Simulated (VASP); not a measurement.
# La2Os (P-3m1) in VASP: notebook

La2Os is run at these levels: PBE; tasks: single point.

Everything below comes from runs of VASP 6.6.1. Logs are shortened: lines on timing, memory, paths and dates and some standing lists are left out, and cuts for length are marked.

### Step 1. The cell of the first run

The structure is trigonal, space group P-3m1 (No. 164). Conventional cell: a = 4.256 Å, b = 4.256 Å, c = 6.515 Å, α = 90.00°, β = 90.00°, γ = 120.00°. La (site symmetry 3m) has 3 Os at 2.86 Å and 3 La at 3.82 Å within 3.9 Å. Within 3.8 Å of Os (site symmetry -3m) lie 6 La at 2.86 Å.

The cell was generated, and may not be a known phase.

### Step 2. Single point, PBE

File INCAR:

```
PREC = Accurate
ENCUT = 520
EDIFF = 1E-6
ISMEAR = 0
SIGMA = 0.1
LREAL = False
LASPH = True
NELM = 60
ALGO = Normal
ISIF = 2
LWAVE = False
LCHARG = True
GGA = PE
LELF = True
LVHAR = True
NBANDS = 22
```

File KPOINTS:

```
Automatic mesh
0
Gamma
  6 6 4
```

File POSCAR:

```
La2Os
1.0
    4.2560972000      0.0000000000      0.0000000000
   -2.1280486000      3.6858883000      0.0000000000
    0.0000000000      0.0000000000      6.5150012000
La Os
2 1
Direct
    0.3333333000      0.6666667000      0.2240890000
    0.6666667000      0.3333333000      0.7759110000
    0.0000000000      0.0000000000      0.0000000000
```

Potentials or basis: VASP PAW PBE potentials, release 64 (La, Os).

The run is started by

```sh
cat potpaw_PBE.64/La/POTCAR potpaw_PBE.64/Os/POTCAR > POTCAR
mpirun -np 1 vasp_std > vasp.out
```

OUTCAR:

```text
PREC = Accurate
   ENCUT = 520
   EDIFF = 1E-6
   ISMEAR = 0
   LREAL = False
   LASPH = True
   NELM = 60
   ISIF = 2
   GGA = PE

 ion  position               nearest neighbor table
   1  0.333  0.667  0.224-   3 2.86   3 2.86   3 2.86
   2  0.667  0.333  0.776-   3 2.86   3 2.86   3 2.86
   3  0.000  0.000  0.000-   1 2.86   2 2.86   2 2.86   1 2.86   2 2.86   1 2.86

  LATTYP: Found a hexagonal cell.
 ALAT       =     4.2560972000
 C/A-ratio  =     1.5307453975

  Lattice vectors:

 A1 = (   4.2560972000,   0.0000000000,   0.0000000000)
 A2 = (  -2.1280486000,   3.6858883000,   0.0000000000)
 A3 = (   0.0000000000,   0.0000000000,   6.5150012000)

Analysis of symmetry for initial positions (statically):
=====================================================================
 Subroutine PRICEL returns:
 Original cell was already a primitive cell.

 Routine SETGRP: Setting up the symmetry group for a
 hexagonal supercell.

 Subroutine GETGRP returns: Found 12 space group operations
 (whereof 12 operations were pure point group operations)
 out of a pool of 24 trial point group operations.

The static configuration has the point symmetry D_3d.

Analysis of symmetry for dynamics (positions and initial velocities):
=====================================================================
 Subroutine PRICEL returns:
 Original cell was already a primitive cell.

 Routine SETGRP: Setting up the symmetry group for a
 hexagonal supercell.

 Subroutine GETGRP returns: Found 12 space group operations
 (whereof 12 operations were pure point group operations)
 out of a pool of 24 trial point group operations.

The dynamic configuration has the point symmetry D_3d.

 Subroutine INISYM returns: Found 12 space group operations
 (whereof 12 operations are pure point group operations),
 and found     1 'primitive' translations

----------------------------------------------------------------------------------------

                                     Primitive cell

  volume of cell :     102.2041

  direct lattice vectors                    reciprocal lattice vectors
     4.256097200  0.000000000  0.000000000     0.234957040  0.135652510  0.000000000
    -2.128048600  3.685888300  0.000000000     0.000000000  0.271305020  0.000000000
     0.000000000  0.000000000  6.515001200     0.000000000  0.000000000  0.153491913

  length of vectors
     4.256097200  4.256097203  6.515001200     0.271305020  0.271305020  0.153491913

  position of ions in fractional coordinates (direct lattice)
     0.333333300  0.666666700  0.224089000
     0.666666700  0.333333300  0.775911000
     0.000000000  0.000000000  0.000000000

  ion indices of the primitive-cell ions
   primitive index   ion index
                 1           1
                 2           2
                 3           3

----------------------------------------------------------------------------------------

 KPOINTS: Automatic mesh

Automatic generation of k-mesh.
 Grid dimensions read from file:
 generate k-points for:    6    6    4

 Generating k-lattice:

  Cartesian coordinates                     Fractional coordinates (reciprocal lattice)
     0.039159507  0.022608752  0.000000000     0.166666667  0.000000000  0.000000000
     0.000000000  0.045217503  0.000000000     0.000000000  0.166666667  0.000000000
     0.000000000  0.000000000  0.038372978     0.000000000  0.000000000  0.250000000

  Length of vectors
     0.045217503  0.045217503  0.038372978

  Shift w.r.t. Gamma in fractional coordinates (k-lattice)
     0.000000000  0.000000000  0.000000000

 Subroutine IBZKPT returns following result:
 ===========================================

 Found     24 irreducible k-points:

 Following reciprocal coordinates:
            Coordinates               Weight
  0.000000  0.000000  0.000000      1.000000
  0.166667  0.000000  0.000000      6.000000
  0.333333 -0.000000  0.000000      6.000000
  0.500000  0.000000  0.000000      3.000000
  0.166667  0.166667  0.000000      6.000000
  0.333333  0.166667  0.000000     12.000000
[... 16 lines left out ...]
  0.333333  0.166667  0.500000     12.000000
  0.333333  0.333333  0.500000      2.000000
   k-points           NKPTS =     24   k-points in BZ     NKDIM =     24   number of bands    NBANDS=     22
   number of dos      NEDOS =    301   number of ions     NIONS =      3
   total plane-waves  NPLWV =  49152
   dimension x,y,z NGX =    32 NGY =   32 NGZ =   48
   dimension x,y,z NGXF=    64 NGYF=   64 NGZF=   96
   ions per type =               2   1
   NGX,Y,Z   is equivalent  to a cutoff of  12.50, 12.50, 12.25 a.u.
   NGXF,Y,Z  is equivalent  to a cutoff of  25.00, 25.00, 24.50 a.u.
 SYSTEM =  unknown system
   PREC   = accura    normal or accurate (medium, high low for compatibility)
   ISTART =      0    job   : 0-new  1-cont  2-samecut
   ICHARG =      2    charge: 1-file 2-atom 10-const
   ISPIN  =      1    spin polarized calculation?
   LNONCOLLINEAR =      F non collinear calculations
   LSORBIT =      F    spin-orbit coupling
   LASPH  =      T    aspherical Exc in radial PAW
   ENCUT  =  520.0 eV  38.22 Ry    6.18 a.u.   7.91  7.91 12.11*2*pi/ulx,y,z
   NELM   =     60;   NELMIN=  2; NELMDL= -5     # of ELM steps
   EDIFF  = 0.1E-05   stopping-criterion for ELM
   LREAL  =      F    real-space projection
   EDIFFG = 0.1E-04   stopping-criterion for IOM
   NSW    =      0    number of steps for IOM
   IBRION =     -1    ionic relax: 0-MD 1-quasi-New 2-CG
   NFREE  =      0    steps in history (QN), initial steepest desc. (CG)
   ISIF   =      2    stress and relaxation
   ISYM   =      2    0-nonsym 1-usesym 2-fastsym
   POTIM  = 0.5000    time-step for ionic-motion
   TEBEG  =    0.0;   TEEND  =   0.0 temperature during run
   PSTRESS=    0.0 pullay stress
   NELECT =      30.0000    total number of electrons
   NUPDOWN=      -1.0000    fix difference up-down
   EMIN   =  10.00;   EMAX   =-10.00  energy-range for DOS
   EFERMI =   0.00;   METHOD = LEGACY
   ISMEAR =     0;   SIGMA  =   0.10  broadening in eV -4-tet -1-fermi 0-gaus
   EFERMI_NEDOS =   21; number of points for ismear=-14 and -15
   IALGO  =     38    algorithm
   IMIX   =      4    mixing-type and parameters
     AMIX     =   0.40;   BMIX     =  1.00
     AMIX_MAG =   1.60;   BMIX_MAG =  1.00
  volume/ion in A,a.u.               =      34.07       229.90
  Fermi-wavevector in a.u.,A,eV,Ry     =   1.087992  2.056007 16.105589  1.183727
  Thomas-Fermi vector in A             =   2.224164
   LORBIT       =      0    0 simple, 1 ext, 2 COOP (PROOUT), +10 PAW based schemes
   GGA     = PE    functional components
   LHFCALC =     F    Hartree Fock is set to
   AEXX    =    0.0000 exact exchange contribution
   IVDW    =     0    specifies the selected vdW correction
   LEPSILON=     F    determine dielectric tensor
   LRPA    =     F    only Hartree local field effects (RPA)
 non-spin polarized calculation
 Gauss-broadening in eV      SIGMA  =   0.10
  energy-cutoff  :      520.00
  volume of cell :      102.20
 maximum number of plane-waves:      2781
   NGX = 15   NGY = 15   NGZ = 25

 number of electron      29.9999997 magnetization

 Free energy of the ion-electron system (eV)
  ---------------------------------------------------
  ext. energy  EPLUGINS =         0.00000000
  ---------------------------------------------------
  free energy    TOTEN  =       -21.25372557 eV

  energy without entropy =      -21.24638798  energy(sigma->0) =      -21.25005677

 E-fermi :   6.3155     XC(G=0):  -9.4013

 val. band max:        6.2222987925   @ k =  -0.1667   0.5000   0.2500
 cond. band min:       6.3465596700   @ k =   0.3333   0.3333   0.5000
 fundamental gap:      0.1242608775
 Fermi energy:         6.3154937508

 k-point     1 :       0.0000    0.0000    0.0000
  band No.  band energies     occupation
      1     -25.9707      2.00000
      2     -25.8600      2.00000
      3     -10.2910      2.00000
      4      -9.7405      2.00000
      5      -9.7405      2.00000
      6      -9.4892      2.00000
[... 14 lines left out ...]
     21       8.7059      0.00000
     22       8.7102      0.00000

 k-point     2 :       0.1667    0.0000    0.0000
  band No.  band energies     occupation
      1     -25.9545      2.00000
      2     -25.8613      2.00000
      3     -10.2346      2.00000
      4      -9.8154      2.00000
      5      -9.7468      2.00000
      6      -9.6179      2.00000
[... 14 lines left out ...]
     21       8.6547      0.00000
     22       8.7067      0.00000

 k-point     3 :       0.3333   -0.0000    0.0000
  band No.  band energies     occupation
      1     -25.9190      2.00000
      2     -25.8669      2.00000
      3     -10.1343      2.00000
      4      -9.9658      2.00000
      5      -9.7818      2.00000
      6      -9.7555      2.00000
[... 14 lines left out ...]
     21       8.6917      0.00000
     22       8.7978      0.00000

 k-point     4 :       0.5000    0.0000    0.0000
  band No.  band energies     occupation
      1     -25.8942      2.00000
      2     -25.8766      2.00000
      3     -10.1524      2.00000
      4     -10.0041      2.00000
      5      -9.7562      2.00000
      6      -9.7496      2.00000
[... 14 lines left out ...]
     21       8.7637      0.00000
     22       8.8203      0.00000

 k-point     5 :       0.1667    0.1667    0.0000
  band No.  band energies     occupation
      1     -25.9289      2.00000
      2     -25.8645      2.00000
      3     -10.1514      2.00000
      4      -9.8861      2.00000
      5      -9.8227      2.00000
      6      -9.7323      2.00000
[... 417 lines left out ...]
 k-point    22 :       0.1667    0.1667    0.5000
  band No.  band energies     occupation
      1     -25.9180      2.00000
      2     -25.8755      2.00000
      3     -10.1245      2.00000
      4      -9.9855      2.00000
      5      -9.7672      2.00000
      6      -9.6670      2.00000
[... 14 lines left out ...]
     21       8.7509      0.00000
     22       8.7747      0.00000

 k-point    23 :       0.3333    0.1667    0.5000
  band No.  band energies     occupation
      1     -25.8928      2.00000
      2     -25.8781      2.00000
      3     -10.1537      2.00000
      4     -10.0565      2.00000
      5      -9.8343      2.00000
      6      -9.6842      2.00000
[... 14 lines left out ...]
     21       8.7823      0.00000
     22       8.8459      0.00000

 k-point    24 :       0.3333    0.3333    0.5000
  band No.  band energies     occupation
      1     -25.8816      2.00000
      2     -25.8816      2.00000
      3     -10.0448      2.00000
      4     -10.0448      2.00000
      5     -10.0099      2.00000
      6      -9.7266      2.00000
[... 14 lines left out ...]
     21       8.9083      0.00000
     22       8.9087      0.00000

------------------------ aborting loop because EDIFF is reached ----------------------------------------

  FORCE on cell =-STRESS in cart. coord.  units (eV):
  Direction    XX          YY          ZZ          XY          YZ          ZX
  --------------------------------------------------------------------------------------
  -------------------------------------------------------------------------------------
  Total        0.1776088      0.1776088      0.0832743      0.0000000      0.0000000     -0.0000000
  in kB        2.7842414      2.7842414      1.3054299      0.0000000      0.0000000     -0.0000000
  external PRESSURE =       2.2913042 kB  Pullay stress =       0.0000000 kB

 VOLUME and BASIS-vectors are now :
 -----------------------------------------------------------------------------
  energy-cutoff  :      520.00
  volume of cell :      102.20
      direct lattice vectors                 reciprocal lattice vectors
     4.256097200  0.000000000  0.000000000     0.234957040  0.135652510  0.000000000
    -2.128048600  3.685888300  0.000000000     0.000000000  0.271305020  0.000000000
     0.000000000  0.000000000  6.515001200     0.000000000  0.000000000  0.153491913

 POSITION                                       TOTAL-FORCE (eV/Angst)
 -----------------------------------------------------------------------------------
     -0.00000      2.45726      1.45994        -0.000000     -0.000000      0.011039
      2.12805      1.22863      5.05506         0.000000      0.000000     -0.011039
      0.00000      0.00000      0.00000         0.000000      0.000000      0.000000
 -----------------------------------------------------------------------------------
    total drift:                               -0.000000      0.000000      0.000000

  FREE ENERGIE OF THE ION-ELECTRON SYSTEM (eV)
  ---------------------------------------------------
  free  energy   TOTEN  =       -21.2537255689 eV

  energy  without entropy=      -21.2463879764  energy(sigma->0) =      -21.25005677
```

Run time: 99 s. Hardware: 1 thread of Intel Xeon Platinum 8375C at 2.90GHz (Ice Lake), shared host; peak memory 0.25 GiB.

Results:

- Free energy: -21.2537 eV
- Pressure: 0.2 GPa
- Largest force: 0.011 eV/Å
- Band gap on the k mesh: zero (bands 15 and 16 overlap by 1.15 eV)

Forces on the atoms (eV/Å):
```
La   0.000  0.000  0.011
La   0.000  0.000 -0.011
Os   0.000  0.000  0.000
```

Stress tensor (GPa, compression positive):
```
0.28 0.00 0.00
0.00 0.28 0.00
0.00 0.00 0.13
```

Levels at points of the mesh, in eV from the Fermi level:
| k point | band 11 | band 12 | band 13 | band 14 | band 15 | band 16 | band 17 | band 18 | band 19 | band 20 |
| --- | --- | --- | --- | --- | --- | --- | --- | --- | --- | --- |
| (0.00, 0.00, 0.00) | -2.14 | -1.76 | -1.76 | -1.72 | -1.35 | 0.75 | 1.08 | 1.08 | 2.26 | 2.39 |
| (0.50, 0.00, 0.00) | -1.42 | -1.31 | -1.00 | -0.94 | -0.85 | 0.86 | 0.93 | 1.35 | 1.71 | 1.96 |
| (0.00, 0.00, 0.50) | -2.18 | -1.91 | -1.71 | -1.64 | -1.64 | 0.32 | 0.97 | 0.97 | 1.84 | 2.29 |
| (0.50, 0.00, 0.50) | -1.50 | -1.10 | -1.08 | -0.94 | -0.85 | 0.43 | 1.21 | 1.48 | 1.49 | 2.34 |

Caveat: spin-orbit coupling is left out, which moves the levels of the heavy elements.

(Part 1 of 2 ends here.)

The gap in the log of VASP goes by the Fermi energy; the results here count the filled bands.